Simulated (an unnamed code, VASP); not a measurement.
# CdS in VASP and in the unnamed code

```xyz
4
Lattice="4.1454 0.0000 0.0000 -2.0727 3.5900 0.0000 0.0000 0.0000 6.8688" Properties=species:S:1:pos:R:3 pbc="T T T"
Cd    0.0000    2.3933    0.0154
Cd    2.0727    1.1967    3.4498
S     0.0000    2.3933    2.5741
S     2.0727    1.1967    6.0085
```

Change from the starting cell: strained cell.

Alike in both runs: functional r2SCAN; k mesh 6 × 6 × 4; occupations gaussian, width 0.02 eV; no spin polarisation.

The unnamed code relaxed the structure, and its values are those at the end. VASP's run is a single point on that final structure, the one shown.

|  | VASP | unnamed code |
| --- | --- | --- |
| version | VASP 6.6.1 | unnamed code |
| potentials or method | VASP PAW PBE potentials, release 64 (Cd, S) | scalar-relativistic, plane waves, PAW |
| plane-wave cutoff (eV) | 550 | 500 |
| valence electrons in the cell | 36 | 52 |

The unnamed code gave:

* gap on the k mesh at the Fermi level (eV): 1.57
* least direct gap on the mesh (eV): 1.57
* pressure (GPa): -0.3

Task: Estimate VASP's values.

Result: gap on the k mesh at the Fermi level (eV): 1.57; least direct gap on the mesh (eV): 1.57; pressure (GPa): -0.1.

VASP's potentials were made for PBE, not for r2SCAN. VASP's potentials hold 36 valence electrons a cell and the unnamed code's 52, so a difference there can come from the potentials and not from the codes. The unnamed code's warnings: stress scf threshold loose.

Cost of the runs:

|  | VASP | unnamed code |
| --- | --- | --- |
| wall time | not given | 18 s |
| run on | 1 core | 4 threads |
| processor | Intel Xeon 8259CL | Intel Xeon Platinum 8259CL (Skylake/Cascade Lake) |
| launch command | `mpirun -np 1 vasp_std > vasp.out` | `dft run input.yaml --threads 4 --pin off --max-ram 10240MiB --backend cpu --events-out ev --progress --plain --runs-dir out` |

Each time is that of a single run on a host shared with other jobs, which can slow it. The unnamed code's time covers its whole relaxation, of 3 steps. The unnamed code was a development build.
